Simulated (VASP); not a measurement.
Here is a VASP 6.6.1 calculation.

INCAR

```
SYSTEM = AlB3P4
PREC     = Accurate       ! precision mode
ENCUT    = 500            ! plane-wave cutoff, eV
EDIFF    = 1E-6           ! SCF threshold, eV
ISMEAR   = 0              ! smearing method
SIGMA    = 0.2            ! smearing width, eV
LREAL    = .False.        ! projectors in reciprocal space
LASPH    = .True.         ! aspherical terms in the spheres
NELM     = 120            ! most SCF steps
ALGO     = Normal         ! electronic algorithm
ISIF     = 2              ! what is computed and relaxed
LWAVE    = .False.        ! write WAVECAR
LCHARG   = .False.        ! write CHGCAR
GGA      = PE             ! functional
NBANDS   = 26             ! bands
GGA_COMPAT= .False.
```

File KPOINTS:

```
regular mesh
0
Gamma
  4 4 3
  0 0 0
```

The input POSCAR:

```
AlB3P4
1.0
    4.1815650506      0.0000000000      0.0000000000
    0.0000000000      4.1815650506      0.0000000000
    0.0000000000      0.0000000000      5.2679276734
Al B P
1 3 4
Direct
    0.0000000000      0.0000000000      0.5000000000
    0.0000000000      0.0000000000      0.0000000000
    0.5000000000      0.5000000000      0.3287314399
    0.5000000000      0.5000000000      0.6712685601
    0.5000000000      0.0000000000      0.2131195614
    0.0000000000      0.5000000000      0.2131195614
    0.5000000000      0.0000000000      0.7868804386
    0.0000000000      0.5000000000      0.7868804386
```

Potentials or basis: VASP PAW PBE potentials, release 64 (Al, B, P).

Run with:

```console
$ cat potpaw_PBE.64/Al/POTCAR potpaw_PBE.64/B/POTCAR potpaw_PBE.64/P/POTCAR > POTCAR
$ mpirun -np 1 vasp_std > vasp.out
```

(1) What does it give for the band gap on the k mesh?

(2) Predict the pressure.

(3) What does it give for the largest force?

Answers

(1) zero (bands 16 and 17 overlap by 2.77 eV).

(2) 0.1 GPa.

(3) 0.052 eV/Å.

Caveat: the k points lie up to 0.40 Å⁻¹ apart, too coarse for converged energies and pressures of a metal.

Timing: the PBE single point behind this (8 atoms in its input) took 45 s of wall time on one MPI rank of AMD EPYC 7571. The host was shared with other jobs.
